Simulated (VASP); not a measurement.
Here is a VASP 6.6.1 calculation.

INCAR

```
SYSTEM = DyBe2F2
PREC = Accurate
ENCUT = 600
EDIFF = 1E-6
ISMEAR = 0
SIGMA = 0.1
LREAL = .FALSE.
LASPH = .TRUE.
NELM = 200
ALGO = Normal
ISIF = 2
LWAVE = .FALSE.
LCHARG = .TRUE.
GGA = PE
LELF = .TRUE.
LVHAR = .TRUE.
NBANDS = 22
GGA_COMPAT = .FALSE.
LMAXMIX = 6
```

Contents of KPOINTS:

```
regular mesh
0
G
  6 6 4
  0 0 0
```

POSCAR

```
DyBe2F2
1.0
    3.9019876103      0.0000000000      0.0000000000
    0.0000000000      3.9019876103      0.0000000000
    0.0000000000      0.0000000000      4.3034271923
Dy Be F
1 2 2
Direct
    0.0000000000      0.0000000000      0.0000000000
    0.5000000000      0.5000000000      0.7765067517
    0.5000000000      0.5000000000      0.2234932483
    0.5000000000      0.0000000000      0.5000000000
    0.0000000000      0.5000000000      0.5000000000
```

Potentials or basis: VASP PAW PBE potentials, release 64 (Dy_3, Be, F), 4f in core.

The run is started by

```sh
$ cat potpaw_PBE.64/Dy_3/POTCAR potpaw_PBE.64/Be/POTCAR potpaw_PBE.64/F/POTCAR > POTCAR
$ mpirun -np 1 vasp_std > vasp.out
```

(1) Estimate the band gap on the k mesh.

(2) Estimate the pressure.

Answers

(1) zero (an odd number of electrons rules out a gap without spin polarisation).

(2) -0.2 GPa.

Caveat: the k points lie up to 0.37 Å⁻¹ apart, too coarse for converged energies and pressures of a metal; spin-orbit coupling is left out, which moves the levels of the heavy elements; the 4f electrons are frozen in the core, so they carry no moment and show no levels; an odd number of electrons without spin polarisation forces a metal; a magnetic or distorted state may lie lower; the run has no spin polarisation.

Run time: the PBE single point behind this (5 atoms in its input) took 28 s of wall time on one MPI rank of AMD EPYC 9R45 (Zen 5). The host was shared with other jobs, which can slow a run.
